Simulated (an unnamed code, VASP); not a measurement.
**One calculation of PtS2, two programs**

File INCAR:

```
SYSTEM = PtS2
  PREC = Accurate
  ENCUT = 400
  EDIFF = 1E-6
  ISMEAR = 0
  SIGMA = 0.04
  LREAL = .False.
  LASPH = .True.
  NELM = 120
  ALGO = Normal
  ISIF = 2
  LWAVE = .False.
  LCHARG = .False.
  LDIPOL = .True.
  IDIPOL = 3
  DIPOL = 0.5 0.5 0.396
  GGA = PE
  NBANDS = 18
  GGA_COMPAT = .False.
  NELMDL = -8
```

KPOINTS

```
regular mesh
0
Gamma
  12 12 1
  0 0 0
```

The input POSCAR:

```
PtS2
1.0
    3.5415575448      0.0000000000      0.0000000000
   -1.7707787724      3.0670788027      0.0000000000
    0.0000000000      0.0000000000     22.0600000000
S Pt
2 1
Direct
    0.3333333333      0.6666666667      0.3403508656
    0.6666666667      0.3333333333      0.4525503691
    0.0000000000      0.0000000000      0.3965363463
```

Input for the unnamed code:

```yaml
crystal:
  lattice:
    - [3.5415575448, 0.0, 0.0]
    - [-1.7707787724, 3.0670788027, 0.0]
    - [0.0, 0.0, 22.06]
  atoms:
    - { symbol: S, position: [0.3333333333, 0.6666666667, 0.3403508656] }
    - { symbol: Pt, position: [0.0, 0.0, 0.3965363463] }
    - { symbol: S, position: [0.6666666667, 0.3333333333, 0.4525503691] }
basis:
  ecutwfc: 420
kpoints:
  mp_grid: { grid: [12, 12, 1] }
hamiltonian:
  xc: pbe
  pseudopotentials: { kind: paw, paw: { folder: soft_1 } }
scf:
  occupations: { method: gaussian, width: 0.04 }
  n_extra_bands: 7
  max_iter: 160
output:
  forces: true
  eigenvalues: true
  write_density: true
  write_potential: true
  elf: true
  volumetric_format: npy
efield:
  axis: 3
  dipole_correction: true
```

Alike in both runs: task single point; functional PBE; k mesh 12 × 12 × 1; occupations gaussian, width 0.04 eV; no spin polarisation.

```csv
,VASP,unnamed code
version,VASP 6.6.1,unnamed code
potentials or method,"VASP PAW PBE potentials, release 64 (S, Pt), cutoff 400 eV","scalar-relativistic, plane waves, PAW"
valence electrons in the cell,22,30
```

```tsv
	VASP	unnamed code	unnamed code less VASP
gap on the k mesh at the Fermi level (eV)	1.83	1.82	-0.006
least direct gap on the mesh (eV)	1.98	1.97	-0.006
rms of the force components (eV/Å)	0.042	0.060	+0.0179
```

VASP's potentials hold 22 valence electrons a cell and the unnamed code's 30, so a difference there can come from the potentials and not from the codes.

Neither program's run includes spin-orbit coupling.

Time and hardware:

|  | unnamed code | VASP |
| --- | --- | --- |
| wall time | 3.9 s | not given |
| run on | 2 threads | 1 core |
| processor | Intel Xeon 6975P-C (Granite Rapids) | AMD EPYC 7R43 (Zen 3) |
| launch command | `dft run input.yaml --threads 2 --pin off --max-ram 5120MiB --backend cpu --events-out ev --progress --plain --runs-dir out` | `mpirun -np 1 vasp_std > vasp.out` |

Each time is that of a single run on a shared host, so it is rough. A time includes anything else that the run computed. The unnamed code was a development build. These times show the scale of the cost.
